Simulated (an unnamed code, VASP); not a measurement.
CoRu: VASP beside the unnamed code

```
Co Ru
1.0
     2.57352    0.00000    0.00000
    -1.28676    2.22874    0.00000
     0.00000    0.00000    4.11287
Co Ru
1 1
Cartesian
  0.0000 0.0000 2.0564
  0.0000 0.0000 0.0000
```

Alike in both runs: task relaxation of cell and atoms; functional PBE; k mesh 6 × 6 × 4; occupations gaussian, width 0.1 eV; collinear spin.

|  | VASP | unnamed code |
| --- | --- | --- |
| version | VASP 6.6.1 | unnamed code |
| potentials or method | VASP PAW PBE potentials, release 64 (Co, Ru_pv) | scalar-relativistic, plane waves, PAW |
| plane-wave cutoff (eV) | 600 | 420 |
| valence electrons in the cell | 23 | 33 |

```tsv
	VASP	unnamed code	unnamed code less VASP
gap on the k mesh at the Fermi level, each at its own relaxed structure (eV)	none	none	-
net moment per atom (μB)	0.80	0.82	+0.021
size of the moment on the site where the two differ most (μB)	1.35	1.39	+0.036
relaxed volume (Å³/atom)	13.72	13.72	+0.007
relaxed length of the cell vector where the two differ most in proportion (Å)	4.754	4.749	-0.0046
```

Site moments also hang on the region over which each program counts them. A gap of «none» marks a metal or a gap that the smearing closes. VASP's potentials hold 23 valence electrons a cell and the unnamed code's 33, so a difference there can come from the potentials and not from the codes.

The k mesh is coarse, so the values compare programs but aren't converged. Noted on VASP's run: the volume moved by over 15 %.

Time and hardware:

- unnamed code: 18 s of wall time on 1 thread of an Intel Xeon Platinum 8488C (Sapphire Rapids), started by `dft run input.yaml --threads 1 --pin off --max-ram 2560MiB --backend cpu --events-out ev --progress --plain --runs-dir out`.

Each run was timed once on a host shared with other jobs, which can slow it. The unnamed code's time covers its whole relaxation, of 11 steps. The unnamed code was a development build. These times show the scale of the cost.
